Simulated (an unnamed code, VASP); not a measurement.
## AgO: VASP beside the unnamed code

```
CELL_PARAMETERS angstrom
0.00000 2.28760 2.46820
2.28760 0.00000 2.46820
2.28760 2.28760 0.00000
ATOMIC_POSITIONS crystal
Ag 0.00000 0.00000 0.00000
O 0.75000 0.75000 0.75000
```

Change from the starting cell: strain -0.050 along x and y, +0.025 along z, atoms carried along.

Alike in both runs: task single point; functional PBEsol; k mesh 18 × 18 × 18; occupations gaussian, width 0.15 eV; no spin polarisation.

|  | VASP | unnamed code |
| --- | --- | --- |
| version | VASP 6.6.1 | unnamed code |
| potentials or method | VASP PAW PBE potentials, release 64 (Ag, O) | scalar-relativistic, plane waves, PAW |
| plane-wave cutoff (eV) | 520 | 420 |
| valence electrons in the cell | 17 | 25 |

```csv
,VASP,unnamed code,unnamed code less VASP
gap on the k mesh at the Fermi level (eV),none,none,-
pressure (GPa),25.0,25.3,+0.30
"traceless stress, the component that is largest in VASP (GPa)",2.86,2.87,+0.011
```

VASP's potentials were made for PBE, not for PBEsol. A gap of «none» marks a metal or a gap that the smearing closes. The functional is the same, so the differences come from potentials, cutoffs and numerics. VASP's potentials hold 17 valence electrons a cell and the unnamed code's 25, so a difference there can come from the potentials and not from the codes.

Time and hardware:

- unnamed code: 18 s of wall time on 1 thread of an Arm Neoverse V1, started by `dft run input.yaml --threads 1 --pin off --max-ram 2560MiB --backend cpu --events-out ev --progress --plain --runs-dir out`.

Each time is that of a single run on a host shared with other jobs, which can slow it. A run may also have computed things that aren't shown. The unnamed code was a development build.
